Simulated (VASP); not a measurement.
Input of a VASP 6.6.1 run:

POSCAR

```
Ni
1.0
   -1.3779765466      1.3779765466      1.3779765466
    1.3779765466     -1.3779765466      1.3779765466
    1.3779765466      1.3779765466     -1.3779765466
Ni
1
Direct
    0.0000000000      0.0000000000      0.0000000000
```

The input INCAR.step1:

```
SYSTEM = Ni
ALGO = Normal
EDIFF = 1E-4
ENCUT = 520
GGA = PE
ISMEAR = -1
LASPH = .True.
LCHARG = .False.
LREAL = .False.
LWAVE = .True.
NBANDS = 11
NELM = 60
PREC = Accurate
SIGMA = 0.1
```

The input INCAR.step2:

```
SYSTEM = Ni
ALGO = Normal
EDIFF = 1E-6
ENCUT = 520
ISIF = 2
ISMEAR = -1
ISTART = 1
LASPH = .True.
LCHARG = .False.
LMIXTAU = .True.
LREAL = .False.
LWAVE = .False.
METAGGA = R2SCAN
NBANDS = 11
NELM = 60
PREC = Accurate
SIGMA = 0.1
```

KPOINTS

```
k-points
0
Gamma
  18 18 18
  0 0 0
```

Potentials or basis: VASP PAW PBE potentials, release 64 (Ni).

The run is started by

```sh
$ cat potpaw_PBE.64/Ni/POTCAR > POTCAR
$ cp INCAR.step1 INCAR
$ mpirun -np 1 vasp_std > vasp.out
$ cp INCAR.step2 INCAR
$ mpirun -np 1 vasp_std > vasp.out
```

(1) What does it give for the pressure?

(2) What does it give for the band gap on the k mesh?

Answers

(1) 0.5 GPa.

(2) zero (band 5 reaches 9.95 eV, above the bottom of band 6 at 8.76 eV).

Caveat: the PAW data sets were made with another functional, which shifts forces and pressure a little; the run has no spin polarisation.

Run time: the r2SCAN single point behind this took 1.9 min of wall time on one MPI rank of AMD EPYC 7R43 (Zen 3). The host was shared, so the time is rough.
